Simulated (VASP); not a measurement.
# SrSiH6 (P-1) in VASP: single point with PBEsol

Aim: the single point of SrSiH6 with PBEsol.

All numbers are computed with VASP 6.6.1; they aren't measurements. Logs are shortened: lines on timing, memory, paths and dates and some standing lists are left out, and cuts for length are marked.

### Step 1. The cell of the first run

The typed cell holds 8 atoms: a = 5.538 Å, b = 5.725 Å, c = 4.468 Å, α = 53.83°, β = 48.08°, γ = 48.26°.

### Step 2. Single point, PBEsol

INCAR

```
ALGO     = Normal         # electronic algorithm
EDIFF    = 1E-7           # SCF threshold, eV
ENCUT    = 520            # plane-wave cutoff, eV
GGA      = PS             # functional
ISIF     = 2              # what is computed and relaxed
ISMEAR   = -1             # smearing method
LASPH    = T              # aspherical terms in the spheres
LCHARG   = F              # write CHGCAR
LREAL    = F              # projectors in reciprocal space
LWAVE    = F              # write WAVECAR
NBANDS   = 20             # bands
NELM     = 80             # most SCF steps
PREC     = Accurate       # precision mode
SIGMA    = 0.05           # smearing width, eV
```

KPOINTS

```
k-points
0
Gamma
  6 6 6
```

POSCAR

```
SrSiH6
1.0
    2.1986696281      1.7896434349      4.7576621250
   -2.3975865753      2.1073028030      4.7524727684
    0.1818781312     -1.8208964254      4.0757494708
Sr Si H
1 1 6
Direct
    0.5025396829      0.4988294742      0.4888186153
    0.0025381790     -0.0011695328     -0.0111835161
    0.5763678973      1.2311447934      0.1222299029
    1.0978437099      0.0957977214      0.5172765612
    1.0494599192      0.2957108631     -0.1182646833
   -0.0927658368      0.9018633707      0.4603550836
    0.4287082434     -0.2334831729      0.8554037301
   -0.0443832059      0.7019494949      1.0958987219
```

Potentials or basis: VASP PAW PBE potentials, release 64 (Sr_sv, Si, H).

The run is started by

```bash
> cat potpaw_PBE.64/Sr_sv/POTCAR potpaw_PBE.64/Si/POTCAR potpaw_PBE.64/H/POTCAR > POTCAR
> mpirun -np 1 vasp_std > vasp.out
```

OUTCAR:

```text
EDIFF = 1E-7
   ENCUT = 520
   GGA = PS
   ISIF = 2
   ISMEAR = -1
   LASPH = T
   LREAL = F
   NELM = 80
   PREC = Accurate

 ion  position               nearest neighbor table
   1  0.503  0.499  0.489-   8 2.44   5 2.44   3 2.47   7 2.47   4 2.51   6 2.51   8 2.51   5 2.51
                             7 2.54   3 2.54   6 2.58   4 2.58   2 3.09   2 3.09   2 3.32   2 3.32
   2  0.003  0.999  0.989-   6 1.60   4 1.60   7 1.60   3 1.60   8 1.63   5 1.63   1 3.09   1 3.09
                             1 3.32   1 3.32   1 3.95   1 3.95
   3  0.576  0.231  0.122-   2 1.60   1 2.47   1 2.54
   4  0.098  0.096  0.517-   2 1.60   1 2.51   1 2.58
   5  0.049  0.296  0.882-   2 1.63   1 2.44   1 2.51
   6  0.907  0.902  0.460-   2 1.60   1 2.51   1 2.58
   7  0.429  0.767  0.855-   2 1.60   1 2.47   1 2.54
   8  0.956  0.702  0.096-   2 1.63   1 2.44   1 2.51

  LATTYP: Found a triclinic cell.
 ALAT       =     4.4677149859
 B/A-ratio  =     2.0477166503
 C/A-ratio  =     1.0627082574
 COS(alpha) =     0.0065735376
 COS(beta)  =     0.2292947361
 COS(gamma) =     0.8928214764

  Lattice vectors:

 A1 = (  -0.1818781312,   1.8208964254,  -4.0757494708)
 A2 = (  -2.3805477593,   0.0312529905,  -8.8334115958)
 A3 = (  -2.5794647065,   3.9281992284,   0.6767232976)

Analysis of symmetry for initial positions (statically):
=====================================================================
 Subroutine PRICEL returns:
 Original cell was already a primitive cell.

 Routine SETGRP: Setting up the symmetry group for a
 triclinic supercell.

 Subroutine GETGRP returns: Found  2 space group operations
 (whereof  1 operations were pure point group operations)
 out of a pool of  2 trial point group operations.

The static configuration has the point symmetry C_1 .
 The point group associated with its full space group is S_2 .

Analysis of symmetry for dynamics (positions and initial velocities):
=====================================================================
 Subroutine PRICEL returns:
 Original cell was already a primitive cell.

 Routine SETGRP: Setting up the symmetry group for a
 triclinic supercell.

 Subroutine GETGRP returns: Found  2 space group operations
 (whereof  1 operations were pure point group operations)
 out of a pool of  2 trial point group operations.

The dynamic configuration has the point symmetry C_1 .
 The point group associated with its full space group is S_2 .

 Subroutine INISYM returns: Found  2 space group operations
 (whereof  1 operations are pure point group operations),
 and found     1 'primitive' translations

----------------------------------------------------------------------------------------

                                     Primitive cell

  volume of cell :      75.8933

  direct lattice vectors                    reciprocal lattice vectors
     2.198669628  1.789643435  4.757662125     0.227195158  0.140148442  0.052474758
    -2.397586575  2.107302803  4.752472768    -0.210260197  0.106674869  0.057041195
     0.181878131 -1.820896425  4.075749471    -0.020036054 -0.287983437  0.117587234

  length of vectors
     5.538259713  5.724957983  4.467714986     0.272052984  0.242574887  0.311709258

  position of ions in fractional coordinates (direct lattice)
     0.502539683  0.498829474  0.488818615
     0.002538179  0.998830467  0.988816484
     0.576367897  0.231144793  0.122229903
     0.097843710  0.095797721  0.517276561
     0.049459919  0.295710863  0.881735317
     0.907234163  0.901863371  0.460355084
     0.428708243  0.766516827  0.855403730
     0.955616794  0.701949495  0.095898722

  ion indices of the primitive-cell ions
   primitive index   ion index
                 1           1
                 2           2
                 3           3
                 4           4
                 5           5
                 6           6
                 7           7
                 8           8

----------------------------------------------------------------------------------------

 KPOINTS: k-points

Automatic generation of k-mesh.
 Grid dimensions read from file:
 generate k-points for:    6    6    6

 Generating k-lattice:

  Cartesian coordinates                     Fractional coordinates (reciprocal lattice)
     0.037865860  0.023358074  0.008745793     0.166666667 -0.000000000 -0.000000000
    -0.035043366  0.017779145  0.009506866     0.000000000  0.166666667  0.000000000
    -0.003339342 -0.047997240  0.019597872    -0.000000000 -0.000000000  0.166666667

  Length of vectors
     0.045342164  0.040429148  0.051951543

  Shift w.r.t. Gamma in fractional coordinates (k-lattice)
     0.000000000  0.000000000  0.000000000

 Subroutine IBZKPT returns following result:
 ===========================================

 Found    112 irreducible k-points:

 Following reciprocal coordinates:
            Coordinates               Weight
  0.000000  0.000000  0.000000      1.000000
  0.166667 -0.000000 -0.000000      2.000000
  0.333333 -0.000000 -0.000000      2.000000
  0.500000 -0.000000 -0.000000      1.000000
  0.000000  0.166667 -0.000000      2.000000
  0.166667  0.166667 -0.000000      2.000000
[... 16 lines left out ...]
  0.333333 -0.000000  0.166667      2.000000
  0.500000 -0.000000  0.166667      2.000000
 [... further k-points ...]
   k-points           NKPTS =    112   k-points in BZ     NKDIM =    112   number of bands    NBANDS=     20
   number of dos      NEDOS =    301   number of ions     NIONS =      8
   total plane-waves  NPLWV =  72576
   dimension x,y,z NGX =    42 NGY =   48 NGZ =   36
   dimension x,y,z NGXF=    84 NGYF=   96 NGZF=   72
   ions per type =               1   1   6
   NGX,Y,Z   is equivalent  to a cutoff of  12.61, 13.94, 13.40 a.u.
   NGXF,Y,Z  is equivalent  to a cutoff of  25.21, 27.88, 26.79 a.u.
 SYSTEM =  unknown system
   PREC   = accura    normal or accurate (medium, high low for compatibility)
   ISTART =      0    job   : 0-new  1-cont  2-samecut
   ICHARG =      2    charge: 1-file 2-atom 10-const
   ISPIN  =      1    spin polarized calculation?
   LNONCOLLINEAR =      F non collinear calculations
   LSORBIT =      F    spin-orbit coupling
   LASPH  =      T    aspherical Exc in radial PAW
   ENCUT  =  520.0 eV  38.22 Ry    6.18 a.u.  10.30 10.64  8.31*2*pi/ulx,y,z
   NELM   =     80;   NELMIN=  2; NELMDL= -5     # of ELM steps
   EDIFF  = 0.1E-06   stopping-criterion for ELM
   LREAL  =      F    real-space projection
   EDIFFG = 0.1E-05   stopping-criterion for IOM
   NSW    =      0    number of steps for IOM
   IBRION =     -1    ionic relax: 0-MD 1-quasi-New 2-CG
   NFREE  =      0    steps in history (QN), initial steepest desc. (CG)
   ISIF   =      2    stress and relaxation
   ISYM   =      2    0-nonsym 1-usesym 2-fastsym
   POTIM  = 0.5000    time-step for ionic-motion
   TEBEG  =    0.0;   TEEND  =   0.0 temperature during run
   PSTRESS=    0.0 pullay stress
   NELECT =      20.0000    total number of electrons
   NUPDOWN=      -1.0000    fix difference up-down
   EMIN   =  10.00;   EMAX   =-10.00  energy-range for DOS
   EFERMI =   0.00;   METHOD = LEGACY
   ISMEAR =    -1;   SIGMA  =   0.05  broadening in eV -4-tet -1-fermi 0-gaus
   EFERMI_NEDOS =   21; number of points for ismear=-14 and -15
   IALGO  =     38    algorithm
   IMIX   =      4    mixing-type and parameters
     AMIX     =   0.40;   BMIX     =  1.00
     AMIX_MAG =   1.60;   BMIX_MAG =  1.00
  volume/ion in A,a.u.               =       9.49        64.02
  Fermi-wavevector in a.u.,A,eV,Ry     =   1.049583  1.983425 14.988522  1.101625
  Thomas-Fermi vector in A             =   2.184552
   LORBIT       =      0    0 simple, 1 ext, 2 COOP (PROOUT), +10 PAW based schemes
   GGA     = PS    functional components
   LHFCALC =     F    Hartree Fock is set to
   AEXX    =    0.0000 exact exchange contribution
   IVDW    =     0    specifies the selected vdW correction
   LEPSILON=     F    determine dielectric tensor
   LRPA    =     F    only Hartree local field effects (RPA)
 non-spin polarized calculation
  energy-cutoff  :      520.00
  volume of cell :       75.89
 maximum number of plane-waves:      2060
 NGX is ok and might be reduce to    42

 number of electron      20.0000000 magnetization

 Free energy of the ion-electron system (eV)
  ---------------------------------------------------
  ext. energy  EPLUGINS =         0.00000000
  ---------------------------------------------------
  free energy    TOTEN  =       -29.04594049 eV

  energy without entropy =      -29.04594048  energy(sigma->0) =      -29.04594049

 E-fermi :   2.7728     XC(G=0):  -9.2569

 val. band max:        2.0299784594   @ k =   0.5000  -0.0000   0.5000
 cond. band min:       3.4819268383   @ k =   0.0000   0.0000   0.0000
 fundamental gap:      1.4519483789
 Fermi energy:         2.7727904455

 k-point     1 :       0.0000    0.0000    0.0000
  band No.  band energies     occupation
      1     -32.4097      2.00000
      2     -14.5465      2.00000
      3     -14.4727      2.00000
      4     -14.3971      2.00000
      5      -8.3896      2.00000
      6      -1.7821      2.00000
[... 12 lines left out ...]
     19      11.2673      0.00000
     20      11.5975      0.00000

 k-point     2 :       0.1667   -0.0000   -0.0000
  band No.  band energies     occupation
      1     -32.4069      2.00000
      2     -14.5649      2.00000
      3     -14.4727      2.00000
      4     -14.4528      2.00000
      5      -8.1207      2.00000
      6      -2.0989      2.00000
[... 12 lines left out ...]
     19      11.4922      0.00000
     20      11.7463      0.00000
[... 465 lines left out ...]
      3     -14.5138      2.00000
      4     -14.4536      2.00000
      5      -7.6853      2.00000
      6      -2.9582      2.00000
[... 12 lines left out ...]
     19      10.4446      0.00000
     20      10.6688      0.00000

 k-point    24 :       0.5000   -0.0000    0.1667
  band No.  band energies     occupation
      1     -32.3993      2.00000
      2     -14.6683      2.00000
      3     -14.5291      2.00000
      4     -14.4950      2.00000
      5      -7.1489      2.00000
      6      -3.6236      2.00000
[... 12 lines left out ...]
     19      10.7879      0.00000
     20      11.7110      0.00000

 [... further k-points ...]

------------------------ aborting loop because EDIFF is reached ----------------------------------------

  FORCE on cell =-STRESS in cart. coord.  units (eV):
  Direction    XX          YY          ZZ          XY          YZ          ZX
  --------------------------------------------------------------------------------------
  -------------------------------------------------------------------------------------
  Total        0.0429400     -0.0173248      0.0345467      0.0149241     -0.0166595     -0.0001386
  in kB        0.9065025     -0.3657413      0.7293127      0.3150606     -0.3516962     -0.0029265
  external PRESSURE =       0.4233580 kB  Pullay stress =       0.0000000 kB

 VOLUME and BASIS-vectors are now :
 -----------------------------------------------------------------------------
  energy-cutoff  :      520.00
  volume of cell :       75.89
      direct lattice vectors                 reciprocal lattice vectors
     2.198669628  1.789643435  4.757662125     0.227195158  0.140148442  0.052474758
    -2.397586575  2.107302803  4.752472768    -0.210260197  0.106674869  0.057041195
     0.181878131 -1.820896425  4.075749471    -0.020036054 -0.287983437  0.117587234

 POSITION                                       TOTAL-FORCE (eV/Angst)
 -----------------------------------------------------------------------------------
     -0.00216      1.06046      6.75389        -0.000000     -0.000000      0.000000
     -2.20936      0.30885      8.78916         0.000000     -0.000000      0.000000
      0.73528      1.29602      4.33885         0.005490     -0.004876     -0.002725
      0.07952     -0.56493      3.02907        -0.000117      0.001132      0.005844
     -0.43988     -0.89388      5.23440         0.005423      0.001956     -0.007488
     -0.08386      2.68587     10.47869         0.000117     -0.001132     -0.005844
     -0.73962      0.82492      9.16891        -0.005490      0.004876      0.002725
      0.43554      3.01481      8.27336        -0.005423     -0.001956      0.007488
 -----------------------------------------------------------------------------------
    total drift:                                0.001671     -0.001004      0.002520

  FREE ENERGIE OF THE ION-ELECTRON SYSTEM (eV)
  ---------------------------------------------------
  free  energy   TOTEN  =       -29.0459404930 eV

  energy  without entropy=      -29.0459404828  energy(sigma->0) =      -29.04594049
```

Wall time 2.2 min (1 thread of Intel Xeon 6975P-C (Granite Rapids), shared host); peak memory 0.36 GiB.

Results:

- Free energy: -29.0459 eV
- Pressure: 0.0 GPa
- Largest force: 0.009 eV/Å
- Band gap on the k mesh: 1.45 eV (least direct gap 2.99 eV)

Forces in eV/Å, atoms in the order of the input:
```
Sr   0.000  0.000  0.000
Si   0.000  0.000  0.000
H    0.005 -0.005 -0.003
H    0.000  0.001  0.006
H    0.005  0.002 -0.007
H    0.000 -0.001 -0.006
H   -0.005  0.005  0.003
H   -0.005 -0.002  0.007
```

Caveat: the PAW data sets were made with another functional, which shifts forces and pressure a little.
